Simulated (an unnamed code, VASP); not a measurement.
**WAu: VASP and the unnamed code over several settings**

```
W Au
1.0
     0.00000    2.74798    2.74798
     2.74798    0.00000    2.74798
     2.74798    2.74798    0.00000
W Au
1 1
Direct
  0.00000 0.00000 0.00000
  0.75000 0.75000 0.75000
```

Single points on this cell with VASP 6.6.1 and the unnamed code. Each row is one pair of runs. Alike in all rows: spin: off; k mesh: 4 × 4 × 4; smearing: fermi-dirac, width 0.05 eV.

```csv
level,"VASP's potentials, cutoff","unnamed code's potentials, cutoff","gap on the k mesh at the Fermi level (eV), VASP","gap on the k mesh at the Fermi level (eV), the unnamed code"
PBEsol-based global hybrid,"VASP PAW PBE potentials, release 64 (W_sv, Au_sv_GW), 400 eV","unnamed-code PAW, 420 eV",none,none
r2SCAN50,"VASP PAW PBE potentials, release 64 (W_sv, Au), 520 eV","unnamed-code PAW, 500 eV",none,none
HF,"VASP PAW PBE potentials, release 64 (W_sv, Au), 520 eV","unnamed-code PAW, 420 eV",none,none
r2SCAN0,"VASP PAW PBE potentials, release 64 (W_sv, Au), 520 eV","unnamed-code PAW, 500 eV",none,none
r2SCANh,"VASP PAW PBE potentials, release 64 (W_sv, Au), 520 eV","unnamed-code PAW, 500 eV",none,none
```

VASP's potentials hold 25 valence electrons a cell and the unnamed code's 33 in some rows, so a difference there can come from the potentials and not from the codes.

A gap of «none» marks a metal or a gap that the smearing closes.

The k mesh is coarse, so the values compare programs but aren't converged. Neither program's run includes spin-orbit coupling.

Wall times: r2SCAN50 single point in the unnamed code, 18 s on 2 threads. Between them, the runs used 1 to 2 threads of various AMD EPYC, Arm Neoverse and Intel Xeon processors, plus one NVIDIA H100 GPU for one of the runs. The hosts were shared, and the unnamed code was a development build.
